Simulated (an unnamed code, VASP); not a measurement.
# SiC: VASP beside the unnamed code

```
Si C
1.0
     3.14662    0.00000    0.00000
    -1.57331    2.72506    0.00000
     0.00000    0.00000   15.43993
Si C
6 6
Direct
  0.00000 0.00000 0.12504
  0.00000 0.00000 0.62504
  0.33333 0.66667 0.29189
  0.66667 0.33333 0.79175
  0.33333 0.66667 0.95837
  0.66667 0.33333 0.45825
  0.00000 0.00000 0.99676
  0.00000 0.00000 0.50261
  0.33333 0.66667 0.16956
  0.66667 0.33333 0.66410
  0.33333 0.66667 0.83613
  0.66667 0.33333 0.33050
```

Change from the starting cell: mode 32 frozen in at -0.044 Å, equal normal strain along x, y and z +0.0167.

Alike in both runs: task single point; functional PBE; k mesh 12 × 12 × 2; occupations gaussian, width 0.05 eV; no spin polarisation.

```csv
,VASP,unnamed code
version,VASP 6.6.1,unnamed code
potentials or method,"VASP PAW PBE potentials, release 64 (Si, C)","scalar-relativistic, plane waves, PAW"
plane-wave cutoff (eV),520,520
valence electrons in the cell,48,48
```

```csv
,VASP,unnamed code,unnamed code less VASP
gap on the k mesh at the Fermi level (eV),2.01,2.01,+0.002
least direct gap on the mesh (eV),3.09,3.10,+0.004
pressure (GPa),-9.3,-9.3,0.00
"traceless stress, the component that is largest in VASP (GPa)",0.34,0.34,-0.001
rms of the force components (eV/Å),0.468,0.468,0.0000
```

Atom by atom the forces differ by 0.001 eV/Å (rms over components).

How long it took:

|  | VASP | unnamed code |
| --- | --- | --- |
| wall time | not given | 11 s |
| run on | 1 core | 4 threads |
| processor | Intel Xeon 6975P-C (Granite Rapids) | Arm Neoverse N1 |
| launch command | `mpirun -np 1 vasp_std > vasp.out` | `dft run input.yaml --threads 4 --pin off --max-ram 8192MiB --backend cpu --events-out ev --progress --plain --runs-dir out` |

Each time is that of a single run on a host shared with other jobs, which can slow it. A time includes anything else that the run computed. The unnamed code was a development build. These times show the scale of the cost.
